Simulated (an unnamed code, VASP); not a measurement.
One calculation of Ag, two programs

```
Ag
1.0
     4.35861    0.00000    0.00000
    -1.64085    4.04115    0.00000
    -1.60157    0.10521    3.41695
Ag
3
Direct
  0.99623 0.04665 0.93719
  0.82447 0.43384 0.06067
  0.23796 0.47963 0.58744
```

Alike in both runs: task relaxation of cell and atoms; functional PBE; k mesh 6 × 4 × 6; occupations gaussian, width 0.1 eV; no spin polarisation.

|  | VASP | unnamed code |
| --- | --- | --- |
| version | VASP 6.6.1 | unnamed code |
| potentials or method | VASP PAW PBE potentials, release 64 (Ag) | scalar-relativistic, plane waves, PAW |
| plane-wave cutoff (eV) | 500 | 420 |
| valence electrons in the cell | 33 | 57 |

|  | VASP | unnamed code | unnamed code less VASP |
| --- | --- | --- | --- |
| gap on the k mesh at the Fermi level, each at its own relaxed structure (eV) | none | none | - |
| relaxed volume (Å³/atom) | 18.42 | 17.87 | -0.548 |
| relaxed length of the cell vector where the two differ most in proportion (Å) | 4.808 | 3.981 | -0.8269 |

A gap of «none» marks a metal or a gap that the smearing closes. One of these differences is far larger than is usual between the two programs; its cause wasn't traced. VASP's potentials hold 33 valence electrons a cell and the unnamed code's 57, so a difference there can come from the potentials and not from the codes.

The k mesh is coarse, so the values compare programs but aren't converged.
